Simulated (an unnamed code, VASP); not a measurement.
## One calculation of Na2Ca2Se3, two programs

```
Na Ca Se
1.0
     3.42454    1.97716    4.47950
    -3.42454    1.97716    4.47950
     0.00000   -3.95431    4.47950
Na Ca Se
2 2 3
Direct
  0.72480 0.72480 0.72480
  0.27520 0.27520 0.27520
  0.50000 0.50000 0.50000
  0.00000 0.00000 0.00000
  0.00000 0.00000 0.50000
  0.50000 0.00000 0.00000
  0.00000 0.50000 0.00000
```

Alike in both runs: task relaxation of cell and atoms; functional PBE; k mesh 3 × 3 × 3; occupations gaussian, width 0.1 eV; no spin polarisation.

|  | VASP | unnamed code |
| --- | --- | --- |
| version | VASP 6.6.1 | unnamed code |
| potentials or method | VASP PAW PBE potentials, release 64 (Na_pv, Ca_sv, Se), cutoff 600 eV | scalar-relativistic, plane waves, PAW |
| valence electrons in the cell | 52 | 86 |

The unnamed code gave:

```
gap on the k mesh at the Fermi level, each at its own relaxed structure (eV) : none
relaxed volume (Å³/atom)                                                     : 30.85
relaxed length of the cell vector where the two differ most in proportion (Å)              : 6.276
```

Question: What did VASP give for the same quantities?

Answer: gap on the k mesh at the Fermi level, each at its own relaxed structure (eV): none; relaxed volume (Å³/atom): 30.58; relaxed length of the cell vector where the two differ most in proportion (Å): 6.300.

A gap of «none» marks a metal or a gap that the smearing closes. VASP's potentials hold 52 valence electrons a cell and the unnamed code's 86, so a difference there can come from the potentials and not from the codes.

The k mesh is coarse, so the values compare programs but aren't converged. Noted on VASP's run: the volume moved by over 15 %.

How long it took:

|  | VASP | unnamed code |
| --- | --- | --- |
| wall time | not given | 44 s |
| run on | 1 core | 1 thread |
| processor | AMD EPYC 7R13 (Zen 3) | AMD EPYC (Zen 3) |
| launch command | `mpirun -np 1 vasp_std > vasp.out` | `dft run input.yaml --threads 1 --pin off --max-ram 2560MiB --backend cpu --events-out ev --progress --plain --runs-dir out` |

Each time is that of a single run on a shared host, so it is rough. The unnamed code's time covers its whole relaxation, of 5 steps. The unnamed code was a development build. These times show the scale of the cost.
